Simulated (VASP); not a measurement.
# BiB (F-43m) in VASP: a series of runs

BiB is run at these levels: PBE; tasks: dielectric tensor, G0W0 quasiparticle levels.

Program: VASP 6.6.1. These are calculated values, not measurements. Logs are shortened: lines on timing, memory, paths and dates and some standing lists are left out, and cuts for length are marked.

### 1 The cell of the first run

Symmetry: F-43m, No. 216, cubic system. The conventional cell has a = 5.490 Å, b = 5.490 Å, c = 5.490 Å, α = 90.00°, β = 90.00°, γ = 90.00°. Within 3.1 Å of B (site symmetry -43m) lie 4 Bi at 2.38 Å. Within 3.1 Å of Bi (site symmetry -43m) lie 4 B at 2.38 Å.

### 2 Dielectric tensor, PBE

INCAR reads:

```
SYSTEM = BiB
  PREC = Accurate
  ENCUT = 520
  EDIFF = 1E-8
  ISMEAR = 0
  SIGMA = 0.01
  LREAL = .False.
  LASPH = .True.
  NELM = 80
  ALGO = Normal
  ISIF = 2
  LWAVE = .False.
  LCHARG = .False.
  GGA = PE
  LEPSILON = .True.
```

KPOINTS reads:

```
Automatic mesh
0
Gamma
  6 6 6
  0 0 0
```

POSCAR reads:

```
BiB
1.0
    0.0000000000      2.7448744764      2.7448744764
    2.7448744764      0.0000000000      2.7448744764
    2.7448744764      2.7448744764      0.0000000000
B Bi
1 1
Direct
    0.0000000000      0.0000000000      0.0000000000
    0.2500000000      0.2500000000      0.2500000000
```

Potentials or basis: VASP PAW PBE potentials, release 64 (B, Bi_d).

Run with:

```
cat potpaw_PBE.64/B/POTCAR potpaw_PBE.64/Bi_d/POTCAR > POTCAR
mpirun -np 1 vasp_std > vasp.out
```

OUTCAR:

```text
SYSTEM = BiB
   PREC = Accurate
   ENCUT = 520
   EDIFF = 1E-8
   ISMEAR = 0
   LREAL = .False.
   LASPH = .True.
   NELM = 80
   ISIF = 2
   GGA = PE
   LEPSILON = .True.

 ion  position               nearest neighbor table
   1  0.000  0.000  0.000-   2 2.38   2 2.38   2 2.38   2 2.38
   2  0.250  0.250  0.250-   1 2.38   1 2.38   1 2.38   1 2.38

  LATTYP: Found a face centered cubic cell.
 ALAT       =     5.4897489528

  Lattice vectors:

 A1 = (   0.0000000000,   2.7448744764,   2.7448744764)
 A2 = (   2.7448744764,   0.0000000000,   2.7448744764)
 A3 = (   2.7448744764,   2.7448744764,   0.0000000000)

Analysis of symmetry for initial positions (statically):
=====================================================================
 Subroutine PRICEL returns:
 Original cell was already a primitive cell.

 Routine SETGRP: Setting up the symmetry group for a
 face centered cubic supercell.

 Subroutine GETGRP returns: Found 24 space group operations
 (whereof 24 operations were pure point group operations)
 out of a pool of 48 trial point group operations.

The static configuration has the point symmetry T_d .

Analysis of symmetry for dynamics (positions and initial velocities):
=====================================================================
 Subroutine PRICEL returns:
 Original cell was already a primitive cell.

 Routine SETGRP: Setting up the symmetry group for a
 face centered cubic supercell.

 Subroutine GETGRP returns: Found 24 space group operations
 (whereof 24 operations were pure point group operations)
 out of a pool of 48 trial point group operations.

The dynamic configuration has the point symmetry T_d .

 Subroutine INISYM returns: Found 24 space group operations
 (whereof 24 operations are pure point group operations),
 and found     1 'primitive' translations

----------------------------------------------------------------------------------------

                                     Primitive cell

  volume of cell :      41.3616

  direct lattice vectors                    reciprocal lattice vectors
     0.000000000  2.744874476  2.744874476    -0.182157692  0.182157692  0.182157692
     2.744874476  0.000000000  2.744874476     0.182157692 -0.182157692  0.182157692
     2.744874476  2.744874476  0.000000000     0.182157692  0.182157692 -0.182157692

  length of vectors
     3.881838712  3.881838712  3.881838712     0.315506378  0.315506378  0.315506378

  position of ions in fractional coordinates (direct lattice)
     0.000000000  0.000000000  0.000000000
     0.250000000  0.250000000  0.250000000

  ion indices of the primitive-cell ions
   primitive index   ion index
                 1           1
                 2           2

----------------------------------------------------------------------------------------

 KPOINTS: Automatic mesh

Automatic generation of k-mesh.
 Grid dimensions read from file:
 generate k-points for:    6    6    6

 Generating k-lattice:

  Cartesian coordinates                     Fractional coordinates (reciprocal lattice)
    -0.030359615  0.030359615  0.030359615     0.166666667  0.000000000  0.000000000
     0.030359615 -0.030359615  0.030359615     0.000000000  0.166666667  0.000000000
     0.030359615  0.030359615 -0.030359615     0.000000000  0.000000000  0.166666667

  Length of vectors
     0.052584396  0.052584396  0.052584396

  Shift w.r.t. Gamma in fractional coordinates (k-lattice)
[... 69 lines left out ...]
   LHFCALC =     F    Hartree Fock is set to
   AEXX    =    0.0000 exact exchange contribution
   IVDW    =     0    specifies the selected vdW correction
   LEPSILON=     T    determine dielectric tensor
   LRPA    =     F    only Hartree local field effects (RPA)
 non-spin polarized calculation
 Gauss-broadening in eV      SIGMA  =   0.01
  energy-cutoff  :      520.00
  volume of cell :       41.36
 maximum number of plane-waves:      1139
 NGX is ok and might be reduce to    30
   NGX = 15   NGY = 15   NGZ = 15

--------------------------------------- Ionic step        1  -------------------------------------------

 number of electron      17.9999997 magnetization

 E-fermi :   7.2599     XC(G=0): -10.0213

 val. band max:        7.1401022400   @ k =   0.0000   0.0000   0.0000
 cond. band min:       7.4195503259   @ k =   0.0000   0.0000   0.0000
 fundamental gap:      0.2794480858
 Fermi energy:         7.2599238738

 k-point     1 :       0.0000    0.0000    0.0000
  band No.  band energies     occupation
      1     -15.9928      2.00000
      2     -15.9928      2.00000
      3     -15.9928      2.00000
      4     -15.9099      2.00000
      5     -15.9099      2.00000
      6      -6.9957      2.00000
      7       7.1401      2.00000
      8       7.1401      2.00000
      9       7.1401      2.00000
     10       7.4196      0.00000
     11       9.9445      0.00000
     12       9.9445      0.00000
     13       9.9445      0.00000
[... 226 lines left out ...]
  band No.  band energies     occupation
      1     -16.0049      2.00000
      2     -15.9364      2.00000
      3     -15.9358      2.00000
      4     -15.9068      2.00000
      5     -15.8896      2.00000
      6      -3.9751      2.00000
      7      -0.4549      2.00000
      8       2.8434      2.00000
      9       3.1434      2.00000
     10       9.6963      0.00000
     11       9.8431      0.00000
     12      13.4951      0.00000
     13      13.9726      0.00000

  FORCE on cell =-STRESS in cart. coord.  units (eV):
  Direction    XX          YY          ZZ          XY          YZ          ZX
  --------------------------------------------------------------------------------------
  -------------------------------------------------------------------------------------
  Total        0.2875109      0.2875109      0.2875109      0.0000000      0.0000000      0.0000000
  in kB       11.1369816     11.1369816     11.1369816      0.0000000      0.0000000      0.0000000
  external PRESSURE =      11.1369816 kB  Pullay stress =       0.0000000 kB

 VOLUME and BASIS-vectors are now :
 -----------------------------------------------------------------------------
  energy-cutoff  :      520.00
  volume of cell :       41.36
      direct lattice vectors                 reciprocal lattice vectors
     0.000000000  2.744874476  2.744874476    -0.182157692  0.182157692  0.182157692
     2.744874476  0.000000000  2.744874476     0.182157692 -0.182157692  0.182157692
     2.744874476  2.744874476  0.000000000     0.182157692  0.182157692 -0.182157692

 POSITION                                       TOTAL-FORCE (eV/Angst)
 -----------------------------------------------------------------------------------
      0.00000      0.00000      0.00000        -0.000000     -0.000000     -0.000000
      1.37244      1.37244      1.37244         0.000000      0.000000      0.000000
 -----------------------------------------------------------------------------------
    total drift:                                0.000000      0.000000      0.000000

  FREE ENERGIE OF THE ION-ELECTRON SYSTEM (eV)
  ---------------------------------------------------
  free  energy   TOTEN  =        -8.9628783098 eV

  energy  without entropy=       -8.9628783098  energy(sigma->0) =       -8.96287831

 HEAD OF MICROSCOPIC STATIC DIELECTRIC TENSOR (INDEPENDENT PARTICLE, excluding Hartree and local field effects)
 ------------------------------------------------------
         214.936843     0.000000     0.000000
           0.000000   214.936843     0.000000
          -0.000000     0.000000   214.936843
 ------------------------------------------------------

 Free energy of the ion-electron system (eV)
  ---------------------------------------------------
  ---------------------------------------------------
  free energy    TOTEN  =       -24.58810338 eV

  energy without entropy =      -24.58810338

------------------------ aborting loop because EDIFF is reached ----------------------------------------

--------------------------------------- Ionic step        2  -------------------------------------------

------------------------ aborting loop because EDIFF is reached ----------------------------------------

--------------------------------------- Ionic step        3  -------------------------------------------

 Free energy of the ion-electron system (eV)
  ---------------------------------------------------
  ---------------------------------------------------
  free energy    TOTEN  =       -24.58810082 eV

  energy without entropy =      -24.58810082

------------------------ aborting loop because EDIFF is reached ----------------------------------------

 PIEZOELECTRIC TENSOR FIELD DIRECTION 3  (e Angst)
 -----------------------------------------------------------------------------
    -0.00222 -0.52334  0.00000           (  0.00000  0.17992  0.00000)
    -0.52334 -0.00222  0.00000           (  0.17992  0.00000  0.00000)
     0.00000  0.00000  0.00252           (  0.00000  0.00000  0.00000)

 PIEZOELECTRIC TENSOR FIELD DIRECTION 3  (C/m^2)
 -----------------------------------------------------------------------------
    -0.00086 -0.20272  0.00000
    -0.20272 -0.00086  0.00000
     0.00000  0.00000  0.00098

 MACROSCOPIC STATIC DIELECTRIC TENSOR (including local field effects in DFT)
 ------------------------------------------------------
         207.656053    -0.000000     0.000000
          -0.000000   207.656053     0.000000
           0.000000     0.000000   207.656053
 ------------------------------------------------------

 PIEZOELECTRIC TENSOR (including local field effects)  for field in x, y, z        (e  Angst)
          XX          YY          ZZ          XY          YZ          ZX
  --------------------------------------------------------------------------------
  x    -0.00000     0.00000    -0.00000     0.00000    -0.53565     0.00000
  y     0.00000     0.00000    -0.00000     0.00000     0.00000    -0.53565
  z    -0.00000    -0.00000    -0.00000    -0.53565     0.00000     0.00000

 PIEZOELECTRIC TENSOR (including local field effects)  for field in x, y, z        (C/m^2)
          XX          YY          ZZ          XY          YZ          ZX
  --------------------------------------------------------------------------------
  x    -0.00000     0.00000    -0.00000     0.00000    -0.20749     0.00000
  y     0.00000     0.00000    -0.00000     0.00000     0.00000    -0.20749
  z    -0.00000    -0.00000    -0.00000    -0.20749     0.00000     0.00000

 BORN EFFECTIVE CHARGES (including local field effects) (in |e|, cummulative output)
 ---------------------------------------------------------------------------------
 ion    1
    1    -1.25700     0.00000    -0.00000
    2    -0.00000    -1.25700     0.00000
    3    -0.00000     0.00000    -1.25700
 ion    2
    1     1.25700    -0.00000     0.00000
    2     0.00000     1.25700    -0.00000
    3     0.00000     0.00000     1.25700
```

Run time: 2.9 min. Hardware: 1 thread of Intel Xeon Platinum 8488C (Sapphire Rapids), shared host; peak memory 0.22 GiB.

Results:

- Band gap on the k mesh: 0.28 eV, direct
- Electronic dielectric tensor (diagonal): 207.66
- Born charges (mean of the diagonal): B -1.26; Bi +1.26 e

Electronic dielectric tensor:
```
207.66   0.00   0.00
  0.00 207.66   0.00
  0.00   0.00 207.66
```

Born effective charge tensors (e):
atom 1, B
```
-1.26  0.00  0.00
 0.00 -1.26  0.00
 0.00  0.00 -1.26
```
atom 2, Bi
```
1.26 0.00 0.00
0.00 1.26 0.00
0.00 0.00 1.26
```

Caveat: the gap is small at this level, which inflates the dielectric constant; spin-orbit coupling is left out, which moves the levels of the heavy elements.

(Continued in part 2 of 2.)
